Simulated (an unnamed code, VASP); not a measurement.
## One calculation of NaRu, two programs

```
CELL_PARAMETERS angstrom
2.99611 0.00000 0.00000
0.00000 2.99611 0.00000
0.00000 0.00000 3.92705
ATOMIC_POSITIONS crystal
Na 0.50000 0.50000 0.50000
Ru 0.00000 0.00000 0.00000
```

Alike in both runs: task single point; functional PBE; k mesh 6 × 6 × 4; occupations gaussian, width 0.1 eV; no spin polarisation.

|  | VASP | unnamed code |
| --- | --- | --- |
| version | VASP 6.6.1 | unnamed code |
| potentials or method | VASP PAW PBE potentials, release 64 (Na_pv, Ru_pv) | scalar-relativistic, plane waves, PAW |
| plane-wave cutoff (eV) | 520 | 420 |
| valence electrons in the cell | 21 | 25 |

```tsv
	VASP	unnamed code	unnamed code less VASP
gap on the k mesh at the Fermi level (eV)	none	none	-
pressure (GPa)	-2.6	-2.6	-0.03
traceless stress, the component that is largest in VASP (GPa)	11.14	11.14	+0.001
```

A gap of «none» marks a metal or a gap that the smearing closes. VASP's potentials hold 21 valence electrons a cell and the unnamed code's 25, so a difference there can come from the potentials and not from the codes.

The k mesh is coarse, so the values compare programs but aren't converged.

Run times:

- unnamed code: 0.99 s of wall time on 1 thread of an Intel Xeon Platinum 8488C (Sapphire Rapids), started by `dft run input.yaml --threads 1 --pin off --max-ram 2560MiB --backend cpu --events-out ev --progress --plain --runs-dir out`.

Each time is that of a single run on a shared host, so it is rough. A time includes anything else that the run computed. The unnamed code was a development build.
